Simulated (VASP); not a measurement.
**SiS3: relaxation of cell and atoms with PBE**

SiS3:

```xyz
4
Lattice="0.0000 3.1749 3.1749 3.1749 0.0000 3.1749 3.1749 3.1749 0.0000" Properties=species:S:1:pos:R:3 pbc="T T T"
Si    0.0000    0.0000    0.0000
S     3.1749    3.1749    3.1749
S     1.5875    1.5875    1.5875
S     4.7624    4.7624    4.7624
```

| Item | Value |
| --- | --- |
| Program | VASP 6.6.1 |
| Task | relaxation of cell and atoms |
| Functional | PBE |
| Potentials or basis | VASP PAW PBE potentials, release 64 (Si, S) |
| Cutoff | 500 eV |
| k mesh | 6 × 6 × 6 |
| Occupations | gaussian, width 0.1 eV |
| Spin | no spin polarisation |
| Dipole correction | no |
| Further INCAR settings | ALGO = Normal; EDIFF = 1e-07; IBRION = 2; EDIFFG = -0.04; NSW = 90; ISIF = 3 |

```yaml
Relaxed_volume: 15.49 Å³/atom
Relaxed_cell: a = 4.442 Å, b = 4.442 Å, c = 4.442 Å, α = 60.00°, β = 60.00°, γ = 60.00°
Space_group_after_relaxing_to_0.05_Å: Fm-3m (No. 225)
Energy_gained_by_relaxing: 3.4 meV/atom
Ionic_steps: 2
Pressure_after_relaxing: 0.2 GPa
Band_gap_on_the_k_mesh: zero (band 11 reaches 8.91 eV, above the bottom of band 12 at 5.95 eV)
```

Step by step:
```csv
step,energy change (eV),largest force (eV/Å),pressure (GPa),volume (Å³)
1,0.0000,0.0000,-2.24,64.01
2,-0.0137,0.0000,0.16,61.96
```

Final structure:
```xyz
4
Lattice="0.0000 3.1407 3.1407 3.1407 0.0000 3.1407 3.1407 3.1407 0.0000" Properties=species:S:1:pos:R:3 pbc="T T T"
Si    3.1407    6.2814    3.1407
S     3.1407    3.1407    3.1407
S     1.5703    1.5703    1.5703
S     4.7110    4.7110    4.7110
```

Levels at points of the mesh, in eV from the Fermi level:
| k point | band 9 | band 10 | band 11 | band 12 | band 13 | band 14 |
| --- | --- | --- | --- | --- | --- | --- |
| (0.00, 0.00, 0.00) | -4.20 | -3.89 | -2.36 | -2.36 | -2.36 | 3.51 |
| (0.50, 0.00, 0.00) | -2.20 | -1.54 | 0.20 | 0.20 | 1.72 | 2.55 |
| (0.50, 0.50, 0.00) | -0.98 | -0.09 | -0.03 | 0.22 | 0.22 | 3.42 |

Wall time 18 s on 1 thread of Intel(R) Xeon(R) 6975P-C (Granite Rapids) (shared host), peak memory 0.2 GiB.
